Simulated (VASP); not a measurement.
A run of VASP 6.6.1:

POSCAR

```
Al14SiO24
1.0
    2.4039417600      1.3879164200      4.3742070900
   -4.8078835200      2.7758328500      8.7484141900
    0.0000000000     -5.5516656900      8.7484141900
Si Al O
1 14 24
Direct
    0.8448489700      0.4117905300      0.4224388900
    0.1454277100      0.0675951200      0.0790269000
    0.3147347500      0.1843833900      0.1857832800
    0.6498378500      0.3237581200      0.8259583400
    0.8483841200      0.4253669700      0.9326891700
    0.1443807400      0.0786777000      0.5755214800
    0.3523708800      0.1929579900      0.6540273900
    0.6570421500      0.8242117400      0.3202792200
    0.8559185900      0.9350408700      0.4207008800
    0.1591553800      0.5760733300      0.0736719100
    0.3831888900      0.6462765200      0.1930432400
    0.6366259000      0.8295603400      0.8270153900
    0.8487421600      0.9300426200      0.9251085100
    0.1454604200      0.5768843000      0.5794510100
    0.3524459700      0.6788272500      0.6754061400
    0.4453941300      0.0246596400      0.3800288100
    0.9753326600      0.1146960900      0.2655143100
    0.0680415200      0.3795377300      0.2295086600
    0.7427850200      0.2156419800      0.0368240400
    0.1924359700      0.2923150500      0.4780619800
    0.5519435300      0.4927649600      0.1053840400
    0.4433590900      0.0252723400      0.8793123400
    0.9433913500      0.1277342200      0.7805178200
    0.0547529100      0.3742501200      0.7277767600
    0.7478465400      0.2203781100      0.5437832300
    0.2494665400      0.2883089500      0.9653224800
    0.5619640800      0.4748106200      0.6194167800
    0.4550623500      0.5276496300      0.3908291200
    0.9430898400      0.6198038500      0.2840561800
    0.0663781400      0.8589788900      0.2280273900
    0.7524942000      0.7146581400      0.0369175600
    0.2510679700      0.7882396700      0.4679423900
    0.5701558000      0.9708758400      0.1204185900
    0.4425251100      0.5254174000      0.8746523600
    0.9444360700      0.6330924300      0.7725424800
    0.0521903300      0.8756154700      0.7240629300
    0.7504045000      0.7164820900      0.5380777100
    0.2455774300      0.7908309900      0.9559481200
    0.5553739900      0.9846971400      0.6174518200
```

File INCAR.step1:

```
  PREC = Accurate
  ENCUT = 520
  EDIFF = 1E-5
  ISMEAR = -1
  SIGMA = 0.01
  LREAL = Auto
  LASPH = T
  NELM = 120
  ALGO = Normal
  ISIF = 2
  LWAVE = T
  LCHARG = F
  NBANDS = 120
  GGA = PE
  NELECT = 192.0
  GGA_COMPAT = F
```

File INCAR.step2:

```
  PREC = Accurate
  ENCUT = 520
  EDIFF = 1E-6
  ISMEAR = -1
  SIGMA = 0.01
  LREAL = Auto
  LASPH = T
  NELM = 120
  ALGO = Normal
  ISIF = 2
  LWAVE = F
  LCHARG = F
  GGA = PE
  LHFCALC = T
  AEXX = 0.25
  PRECFOCK = Fast
  NBANDS = 120
  ISTART = 1
  NELECT = 192.0
  GGA_COMPAT = F
```

The input KPOINTS:

```
Automatic mesh
0
Gamma
  1 1 1
```

Potentials or basis: VASP PAW PBE potentials, release 64 (Si, Al, O).

Run with:

```bash
$ cat potpaw_PBE.64/Si/POTCAR potpaw_PBE.64/Al/POTCAR potpaw_PBE.64/O/POTCAR > POTCAR
$ cp INCAR.step1 INCAR
$ mpirun -np 1 vasp_gam > vasp.out
$ cp INCAR.step2 INCAR
$ mpirun -np 1 vasp_gam > vasp.out
```

Hardware: 1 thread of AMD EPYC 7R13 Processor (Zen 3), with other jobs on the host.

**Question.** Estimate the wall time of this run.

**Answer.** It took 6.8 min on 1 thread of AMD EPYC 7R13 Processor (Zen 3), on a shared host, peak memory 0.58 GiB. Counts: k points 1.
